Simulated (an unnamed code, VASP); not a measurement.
One calculation of In, two programs

File INCAR:

```
SYSTEM = In
  PREC = Accurate
  ENCUT = 520
  EDIFF = 1E-6
  ISMEAR = -1
  SIGMA = 0.03
  LREAL = .FALSE.
  LASPH = .TRUE.
  NELM = 100
  ALGO = Normal
  ISIF = 2
  LWAVE = .FALSE.
  LCHARG = .FALSE.
  NBANDS = 12
```

Contents of KPOINTS:

```
Automatic mesh
0
G
  12 12 14
  0 0 0
```

The input POSCAR:

```
In
1.0
   -1.6019898026      1.6281983263      2.4755659685
    1.6281983263     -1.6019898026      2.4755659685
    1.5260503434      1.5260503434     -2.4583443292
In
1
Direct
    0.0000000000      0.0000000000      0.0000000000
```

Input for the unnamed code:

```yaml
crystal:
  lattice:
    - [-1.6019898026, 1.6281983263, 2.4755659685]
    - [1.6281983263, -1.6019898026, 2.4755659685]
    - [1.5260503434, 1.5260503434, -2.4583443292]
  atoms:
    - { symbol: In, position: [0.0, 0.0, 0.0] }
hamiltonian:
  xc: lda
  pseudopotentials:
    kind: paw
    paw:
      In: "pseudopotentials/In.paw"
basis:
  ecutwfc: 420
  fft_grid_basis: typed
kpoints:
  mp_grid: { grid: [12, 12, 14], shift: [0, 0, 0] }
magnetization:
  spin_polarized: false
scf:
  occupations: { method: fermi_dirac, width: 0.03 }
  lower_state_search: "off"
output:
  stress: true
```

Alike in both runs: task single point; functional LDA; k mesh 12 × 12 × 14; occupations fermi-dirac, width 0.03 eV; no spin polarisation.

```csv
,VASP,unnamed code
version,VASP 6.6.1,unnamed code
potentials or method,"VASP PAW LDA potentials, release 64 (In_d), cutoff 520 eV","plane waves (420 eV) with PAW, scalar-relativistic"
valence electrons in the cell,13,13
```

|  | VASP | unnamed code | unnamed code less VASP |
| --- | --- | --- | --- |
| pressure (GPa) | 0.0 | 0.0 | -0.04 |
| traceless stress, the component that is largest in VASP (GPa) | 0.16 | 0.16 | -0.003 |

LDA's correlation is that of Perdew and Zunger in VASP and of Perdew and Wang (1992) in the unnamed code.

How long it took:

- unnamed code: 4.6 s of wall time on 2 threads of an Arm Neoverse V1, started by `dft run input.yaml --threads 2 --pin off --max-ram 5120MiB --backend cpu --events-out ev --progress --plain --runs-dir out`.

Each time is that of a single run on a host shared with other jobs, which can slow it. A run may also have computed things that aren't shown. The unnamed code was a development build.
